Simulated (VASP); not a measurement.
# Al2Pt (Fm-3m) in VASP: single point with PBEsol

Aim: the single point of Al2Pt with PBEsol.

Program: VASP 6.6.1. These are calculated values, not measurements. Logs are shortened: lines on timing, memory, paths and dates and some standing lists are left out, and cuts for length are marked.

### 1 The cell of the first run

Symmetry: Fm-3m, No. 225, cubic system. Conventional cell: a = 5.830 Å, b = 5.830 Å, c = 5.830 Å, α = 90.00°, β = 90.00°, γ = 90.00°. Within 3.3 Å of Al (site symmetry -43m) lie 4 Pt at 2.52 Å and 6 Al at 2.92 Å. Pt (site symmetry m-3m) has 8 Al at 2.52 Å within 3.3 Å.

### 2 Single point, PBEsol, non-collinear spin, zero start, spin-orbit coupling (16.51 Å³/atom)

The input, INCAR:

```
SYSTEM = Al2Pt
ALGO     = Normal         ! electronic algorithm
EDIFF    = 1E-6           ! SCF threshold, eV
ENCUT    = 500            ! plane-wave cutoff, eV
GGA      = PS             ! functional
GGA_COMPAT= .False.      
ISIF     = 2              ! what is computed and relaxed
ISMEAR   = 0              ! smearing method
LASPH    = .True.         ! aspherical terms in the spheres
LCHARG   = .False.        ! write CHGCAR
LMAXMIX  = 4              ! l up to which the mixer works
LORBIT   = 11             ! projections on sites
LORBMOM  = .True.       
LREAL    = .False.        ! projectors in reciprocal space
LSORBIT  = .True.         ! spin-orbit coupling
LWAVE    = .False.        ! write WAVECAR
MAGMOM   = 0 0 0 0 0 0 0 0 0 ! initial moments
NBANDS   = 29             ! bands
NELM     = 200            ! most SCF steps
PREC     = Accurate       ! precision mode
SIGMA    = 0.05           ! smearing width, eV
```

The input, KPOINTS:

```
k-points
0
Gamma
  6 6 6
  0 0 0
```

The input, POSCAR:

```
Al2Pt
1.0
    0.0000000000      2.9150632791      2.9150632791
    2.9150632791      0.0000000000      2.9150632791
    2.9150632791      2.9150632791      0.0000000000
Al Pt
2 1
Direct
    0.2500000000      0.2500000000      0.2500000000
    0.7500000000      0.7500000000      0.7500000000
    0.0000000000      0.0000000000      0.0000000000
```

Potentials or basis: VASP PAW PBE potentials, release 64 (Al, Pt).

Started as:

```sh
cat potpaw_PBE.64/Al/POTCAR potpaw_PBE.64/Pt/POTCAR > POTCAR
mpirun -np 1 vasp_ncl > vasp.out
```

OUTCAR:

```text
SYSTEM = Al2Pt
   EDIFF = 1E-6
   ENCUT = 500
   GGA = PS
   ISIF = 2
   ISMEAR = 0
   LASPH = .True.
   LORBIT = 11
   LREAL = .False.
   LSORBIT = .True.
   NELM = 200
   PREC = Accurate

 ion  position               nearest neighbor table
   1  0.250  0.250  0.250-   3 2.52   3 2.52   3 2.52   3 2.52   2 2.92   2 2.92   2 2.92   2 2.92
                             2 2.92   2 2.92
   2  0.750  0.750  0.750-   3 2.52   3 2.52   3 2.52   3 2.52   1 2.92   1 2.92   1 2.92   1 2.92
                             1 2.92   1 2.92
   3  0.000  0.000  0.000-   2 2.52   2 2.52   2 2.52   1 2.52   2 2.52   1 2.52   1 2.52   1 2.52

  LATTYP: Found a face centered cubic cell.
 ALAT       =     5.8301265582

  Lattice vectors:

 A1 = (   0.0000000000,   2.9150632791,   2.9150632791)
 A2 = (   2.9150632791,   0.0000000000,   2.9150632791)
 A3 = (   2.9150632791,   2.9150632791,   0.0000000000)

Analysis of symmetry for initial positions (statically):
=====================================================================
 Subroutine PRICEL returns:
 Original cell was already a primitive cell.

 Routine SETGRP: Setting up the symmetry group for a
 face centered cubic supercell.

 Subroutine GETGRP returns: Found 48 space group operations
 (whereof 48 operations were pure point group operations)
 out of a pool of 48 trial point group operations.

The static configuration has the point symmetry O_h .

Analysis of symmetry for dynamics (positions and initial velocities):
=====================================================================
 Subroutine PRICEL returns:
 Original cell was already a primitive cell.

 Routine SETGRP: Setting up the symmetry group for a
 face centered cubic supercell.

 Subroutine GETGRP returns: Found 48 space group operations
 (whereof 48 operations were pure point group operations)
 out of a pool of 48 trial point group operations.

The dynamic configuration has the point symmetry O_h .

Analysis of structural, dynamic, and magnetic symmetry:
=====================================================================
 Subroutine PRICEL returns:
 Original cell was already a primitive cell.

 Routine SETGRP: Setting up the symmetry group for a
 face centered cubic supercell.

 Subroutine GETGRP returns: Found 48 space group operations
 (whereof 48 operations were pure point group operations)
 out of a pool of 48 trial point group operations.

The overall configuration has the point symmetry O_h .

 Subroutine INISYM returns: Found 48 space group operations
 (whereof 48 operations are pure point group operations),
 and found     1 'primitive' translations

----------------------------------------------------------------------------------------

                                     Primitive cell

  volume of cell :      49.5420

  direct lattice vectors                    reciprocal lattice vectors
     0.000000000  2.915063279  2.915063279    -0.171522863  0.171522863  0.171522863
     2.915063279  0.000000000  2.915063279     0.171522863 -0.171522863  0.171522863
     2.915063279  2.915063279  0.000000000     0.171522863  0.171522863 -0.171522863

  length of vectors
     4.122522024  4.122522024  4.122522024     0.297086314  0.297086314  0.297086314

  position of ions in fractional coordinates (direct lattice)
     0.250000000  0.250000000  0.250000000
     0.750000000  0.750000000  0.750000000
     0.000000000  0.000000000  0.000000000

  ion indices of the primitive-cell ions
   primitive index   ion index
                 1           1
                 2           2
                 3           3

----------------------------------------------------------------------------------------

 KPOINTS: k-points

Automatic generation of k-mesh.
 Grid dimensions read from file:
 generate k-points for:    6    6    6

 Generating k-lattice:

  Cartesian coordinates                     Fractional coordinates (reciprocal lattice)
    -0.028587144  0.028587144  0.028587144     0.166666667  0.000000000  0.000000000
     0.028587144 -0.028587144  0.028587144     0.000000000  0.166666667  0.000000000
     0.028587144  0.028587144 -0.028587144     0.000000000  0.000000000  0.166666667

  Length of vectors
     0.049514386  0.049514386  0.049514386

  Shift w.r.t. Gamma in fractional coordinates (k-lattice)
     0.000000000  0.000000000  0.000000000

[... 51 lines left out ...]
   PSTRESS=    0.0 pullay stress
   NELECT =      16.0000    total number of electrons
   NUPDOWN=      -1.0000    fix difference up-down
   EMIN   =  10.00;   EMAX   =-10.00  energy-range for DOS
   EFERMI =   0.00;   METHOD = LEGACY
   ISMEAR =     0;   SIGMA  =   0.05  broadening in eV -4-tet -1-fermi 0-gaus
   EFERMI_NEDOS =   21; number of points for ismear=-14 and -15
   IALGO  =     38    algorithm
   IMIX   =      4    mixing-type and parameters
     AMIX     =   0.40;   BMIX     =  1.00
     AMIX_MAG =   1.60;   BMIX_MAG =  1.00
  volume/ion in A,a.u.               =      16.51       111.44
  Fermi-wavevector in a.u.,A,eV,Ry     =   1.123199  2.122539 17.164794  1.261577
  Thomas-Fermi vector in A             =   2.259864
   LORBIT       =     11    0 simple, 1 ext, 2 COOP (PROOUT), +10 PAW based schemes
   GGA     = PS    functional components
   LHFCALC =     F    Hartree Fock is set to
   AEXX    =    0.0000 exact exchange contribution
   IVDW    =     0    specifies the selected vdW correction
   LEPSILON=     F    determine dielectric tensor
   LRPA    =     F    only Hartree local field effects (RPA)
 Gauss-broadening in eV      SIGMA  =   0.05
  energy-cutoff  :      500.00
  volume of cell :       49.54
 maximum number of plane-waves:      2556
   NGX = 15   NGY = 15   NGZ = 15

 number of electron      16.0000000 magnetization       0.0000000      0.0000000      0.0000000

 number of electron      16.0000000 magnetization       0.0000000     -0.0000000     -0.0000000

 number of electron      16.0000000 magnetization      -0.0000000     -0.0000000     -0.0000000

 Free energy of the ion-electron system (eV)
  ---------------------------------------------------
  ext. energy  EPLUGINS =         0.00000000
  ---------------------------------------------------
  free energy    TOTEN  =       -18.11783103 eV

  energy without entropy =      -18.11658269  energy(sigma->0) =      -18.11720686

 E-fermi :   8.2719     XC(G=0): -10.9919

 val. band max:        8.2480244487   @ k =  -0.3333   0.3333   0.0000
 cond. band min:       8.5632010365   @ k =   0.5000   0.3333   0.1667
 fundamental gap:      0.3151765878
 Fermi energy:         8.2718712626

 k-point     1 :       0.0000    0.0000    0.0000
  band No.  band energies     occupation
      1      -2.2458      1.00000
      2      -2.2458      1.00000
      3       2.6415      1.00000
      4       2.6415      1.00000
      5       2.6415      1.00000
      6       2.6415      1.00000
[... 485 lines left out ...]
     27      18.7148      0.00000
     28      18.7148      0.00000
 [bands above 28 left out]

------------------------ aborting loop because EDIFF is reached ----------------------------------------

  FORCE on cell =-STRESS in cart. coord.  units (eV):
  Direction    XX          YY          ZZ          XY          YZ          ZX
  --------------------------------------------------------------------------------------
  -------------------------------------------------------------------------------------
  Total        1.3810688      1.3810688      1.3810688      0.0000000     -0.0000000      0.0000000
  in kB       44.6634153     44.6634153     44.6634153      0.0000000     -0.0000000      0.0000000
  external PRESSURE =      44.6634153 kB  Pullay stress =       0.0000000 kB

 VOLUME and BASIS-vectors are now :
 -----------------------------------------------------------------------------
  energy-cutoff  :      500.00
  volume of cell :       49.54
      direct lattice vectors                 reciprocal lattice vectors
     0.000000000  2.915063279  2.915063279    -0.171522863  0.171522863  0.171522863
     2.915063279  0.000000000  2.915063279     0.171522863 -0.171522863  0.171522863
     2.915063279  2.915063279  0.000000000     0.171522863  0.171522863 -0.171522863

 POSITION                                       TOTAL-FORCE (eV/Angst)
 -----------------------------------------------------------------------------------
      1.45753      1.45753      1.45753        -0.000000     -0.000000      0.000000
      4.37259      4.37259      4.37259         0.000000      0.000000     -0.000000
      0.00000      0.00000      0.00000        -0.000000     -0.000000     -0.000000
 -----------------------------------------------------------------------------------
    total drift:                               -0.000000     -0.000000     -0.000000

  FREE ENERGIE OF THE ION-ELECTRON SYSTEM (eV)
  ---------------------------------------------------
  free  energy   TOTEN  =       -18.1178310316 eV

  energy  without entropy=      -18.1165826873  energy(sigma->0) =      -18.11720686

 orbital moment (x)

 # of ion     p       d       tot
 ----------------------------------------
  1        -0.000   0.000  -0.000
  2        -0.000   0.000  -0.000
  3        -0.000   0.000   0.000
 ----------------------------------------
           -0.000   0.000  -0.000

 orbital moment (y)

 # of ion     p       d       tot
 ----------------------------------------
  1         0.000   0.000   0.000
  2        -0.000   0.000  -0.000
  3         0.000  -0.000  -0.000
 ----------------------------------------
           -0.000  -0.000  -0.000

 orbital moment (z)

 # of ion     p       d       tot
 ----------------------------------------
  1         0.000   0.000   0.000
  2         0.000   0.000   0.000
  3         0.000   0.000   0.000
 ----------------------------------------
            0.000   0.000   0.000

 Spin-Orbit-Coupling matrix elements

 Ion:    1  E_soc:     -0.0006785
 l=   1
     0.0000000    -0.0001131    -0.0001131
    -0.0001131     0.0000000    -0.0001131
    -0.0001131    -0.0001131     0.0000000
 l=   2
     0.0000000     0.0000000     0.0000000     0.0000000     0.0000000
     0.0000000     0.0000000     0.0000000     0.0000000     0.0000000
     0.0000000     0.0000000     0.0000000     0.0000000     0.0000000
     0.0000000     0.0000000     0.0000000     0.0000000     0.0000000
     0.0000000     0.0000000     0.0000000     0.0000000     0.0000000
 l=   3
     0.0000000     0.0000000     0.0000000     0.0000000     0.0000000     0.0000000     0.0000000
     0.0000000     0.0000000     0.0000000     0.0000000     0.0000000     0.0000000     0.0000000
     0.0000000     0.0000000     0.0000000     0.0000000     0.0000000     0.0000000     0.0000000
     0.0000000     0.0000000     0.0000000     0.0000000     0.0000000     0.0000000     0.0000000
[... 29 lines left out ...]
 l=   2
     0.0000000    -0.0135066     0.0000000    -0.0135066    -0.0549529
    -0.0135066     0.0000000    -0.0412147    -0.0135066    -0.0137382
     0.0000000    -0.0412147     0.0000000    -0.0412147     0.0000000
    -0.0135066    -0.0135066    -0.0412147     0.0000000    -0.0137382
    -0.0549529    -0.0137382     0.0000000    -0.0137382     0.0000000
 l=   3
     0.0000000     0.0000000     0.0000000     0.0000000     0.0000000     0.0000000     0.0000000
     0.0000000     0.0000000     0.0000000     0.0000000     0.0000000     0.0000000     0.0000000
     0.0000000     0.0000000     0.0000000     0.0000000     0.0000000     0.0000000     0.0000000
     0.0000000     0.0000000     0.0000000     0.0000000     0.0000000     0.0000000     0.0000000
     0.0000000     0.0000000     0.0000000     0.0000000     0.0000000     0.0000000     0.0000000
     0.0000000     0.0000000     0.0000000     0.0000000     0.0000000     0.0000000     0.0000000
     0.0000000     0.0000000     0.0000000     0.0000000     0.0000000     0.0000000     0.0000000

 total charge

# of ion       s       p       d       tot
------------------------------------------
    1        0.401   0.382   0.000   0.783
    2        0.401   0.382   0.000   0.783
    3        0.849   0.790   8.176   9.815
--------------------------------------------------
tot          1.650   1.554   8.176  11.380

 magnetization (x)

# of ion       s       p       d       tot
------------------------------------------
    1        0.000  -0.000   0.000  -0.000
    2        0.000  -0.000   0.000  -0.000
    3        0.000  -0.000   0.000  -0.000
--------------------------------------------------
tot          0.000  -0.000   0.000  -0.000

 magnetization (y)

# of ion       s       p       d       tot
------------------------------------------
    1        0.000   0.000   0.000   0.000
    2        0.000   0.000   0.000   0.000
    3        0.000  -0.000  -0.000  -0.000
--------------------------------------------------
tot          0.000  -0.000  -0.000   0.000

 magnetization (z)

# of ion       s       p       d       tot
------------------------------------------
    1        0.000   0.000   0.000   0.000
    2        0.000   0.000   0.000   0.000
    3        0.000   0.000   0.000   0.000
--------------------------------------------------
tot          0.000   0.000   0.000   0.000
```

Run time: 59 s. Hardware: 1 thread of Intel Xeon 8481C, shared host; peak memory 0.28 GiB.

Results:

```
Free energy                                           : -18.1178 eV
Pressure                                              : 4.5 GPa
Net moment                                            : 0.00 μB per cell
Valence electrons inside the program's atomic spheres : Al 0.78; Pt 9.81
```

Moments on the atoms (μB; x, y, z):
```
Al  0.00 0.00 0.00
Al  0.00 0.00 0.00
Pt  0.00 0.00 0.00
```

Caveat: the cell stands under pressure; the PAW data sets were made with another functional, which shifts forces and pressure a little.
